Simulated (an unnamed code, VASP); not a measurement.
**CaF2 in VASP and in the unnamed code**

```
Ca F
1.0
     0.00000    2.75551    2.75551
     2.75551    0.00000    2.75551
     2.75551    2.75551    0.00000
Ca F
1 2
Cartesian
  0.0000 0.0000 0.0000
  1.3778 1.3778 1.3778
  4.1333 4.1333 4.1333
```

Alike in both runs: functional PBE; k mesh 8 × 8 × 8; no spin polarisation.

The unnamed code relaxed the structure, and its values are those at the end. VASP's run is a single point on that final structure, the one shown.

```csv
,VASP,unnamed code
version,VASP 6.6.1,unnamed code
potentials or method,"VASP PAW PBE potentials, release 64 (Ca_sv, F)","scalar-relativistic, plane waves, PAW"
plane-wave cutoff (eV),600,420
occupations,"gaussian, width 0.01 eV",fixed
valence electrons in the cell,24,24
```

VASP gave:

```
gap on the k mesh at the Fermi level (eV) : 7.12
least direct gap on the mesh (eV)         : 7.37
pressure (GPa)                            : 0.2
```

Question: Estimate the unnamed code's values.

Answer: gap on the k mesh at the Fermi level (eV): 7.14; least direct gap on the mesh (eV): 7.39; pressure (GPa): 0.0.

Time and hardware:

|  | VASP | unnamed code |
| --- | --- | --- |
| wall time | not given | 1.4 s |
| run on | 1 core | 4 threads |
| processor | Intel Xeon 8259CL | Arm Neoverse V2 |
| launch command | `mpirun -np 1 vasp_std > vasp.out` | `dft run input.yaml --threads 4 --pin off --max-ram 10240MiB --backend cpu --events-out ev --progress --plain --runs-dir out` |

Each run was timed once on a shared host, so it is rough. The unnamed code's time covers its whole relaxation, of 3 steps. The unnamed code was a development build. These times show the scale of the cost.
